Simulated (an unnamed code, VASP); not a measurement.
**Two plane-wave programs on BiRu**

File INCAR:

```
SYSTEM = BiRu
PREC = Accurate ; ENCUT = 600
EDIFF = 1E-7 ; ISMEAR = 0
SIGMA = 0.1 ; LREAL = .False.
LASPH = .True. ; NELM = 80
ALGO = Fast ; ISIF = 3
LWAVE = .False. ; LCHARG = .False.
GGA = PE ; IBRION = 2
NSW = 90 ; EDIFFG = -0.04
```

The input KPOINTS:

```
Automatic mesh
0
Gamma
  4 4 4
  0 0 0
```

File POSCAR:

```
BiRu
1.0
    5.4442691989      0.0000000000      0.0000000000
    0.0000000000      5.4442691989      0.0000000000
    0.0000000000      0.0000000000      5.4442691989
Bi Ru
4 4
Direct
    0.1340000000      0.1340000000      0.1340000000
    0.3660000000      0.8660000000      0.6340000000
    0.6340000000      0.3660000000      0.8660000000
    0.8660000000      0.6340000000      0.3660000000
    0.8445000000      0.8445000000      0.8445000000
    0.6555000000      0.1555000000      0.3445000000
    0.3445000000      0.6555000000      0.1555000000
    0.1555000000      0.3445000000      0.6555000000
```

Input for the unnamed code:

```yaml
crystal:
  lattice:
    - [5.4442691989, 0.0, 0.0]
    - [0.0, 5.4442691989, 0.0]
    - [0.0, 0.0, 5.4442691989]
  atoms:
    - { symbol: Bi, position: [0.134, 0.134, 0.134] }
    - { symbol: Bi, position: [0.366, 0.866, 0.634] }
    - { symbol: Bi, position: [0.634, 0.366, 0.866] }
    - { symbol: Bi, position: [0.866, 0.634, 0.366] }
    - { symbol: Ru, position: [0.8445, 0.8445, 0.8445] }
    - { symbol: Ru, position: [0.6555, 0.1555, 0.3445] }
    - { symbol: Ru, position: [0.3445, 0.6555, 0.1555] }
    - { symbol: Ru, position: [0.1555, 0.3445, 0.6555] }
basis:
  ecutwfc: 420
kpoints:
  mp_grid: { grid: [4, 4, 4] }
hamiltonian:
  xc: pbe
scf:
  occupations: { method: gaussian, width: 0.1 }
  lower_state_search: "off"
output:
  forces: true
  stress: true
  eigenvalues: true
relax:
  adjacent_minimum: "off"
  f_tol: 0.04
  max_steps: 70
  cell: { stress_tol: 0.4 }
```

Alike in both runs: task relaxation of cell and atoms; functional PBE; k mesh 4 × 4 × 4; occupations gaussian, width 0.1 eV; no spin polarisation.

|  | VASP | unnamed code |
| --- | --- | --- |
| version | VASP 6.6.1 | unnamed code |
| potentials or method | VASP PAW PBE potentials, release 64 (Bi_d, Ru_pv) | scalar-relativistic, plane waves, PAW |
| plane-wave cutoff (eV) | 600 | 420 |
| valence electrons in the cell | 116 | 124 |

```csv
,VASP,unnamed code,unnamed code less VASP
"gap on the k mesh at the Fermi level, each at its own relaxed structure (eV)",none,none,-
relaxed volume (Å³/atom),19.91,19.87,-0.038
relaxed length of the cell vector where the two differ most in proportion (Å),5.421,5.417,-0.0034
```

A gap of «none» marks a metal or a gap that the smearing closes. VASP's potentials hold 116 valence electrons a cell and the unnamed code's 124, so a difference there can come from the potentials and not from the codes.

Spin-orbit coupling is off throughout.

Cost of the runs:

- unnamed code: 66 s of wall time on 1 thread of an Intel Xeon 6975P-C (Granite Rapids), started by `dft run input.yaml --threads 1 --pin off --max-ram 2560MiB --backend cpu --events-out ev --progress --plain --runs-dir out`.

Each run was timed once on a shared host, so it is rough. The unnamed code's time covers its whole relaxation, of 6 steps. The unnamed code was a development build. These times show the scale of the cost.
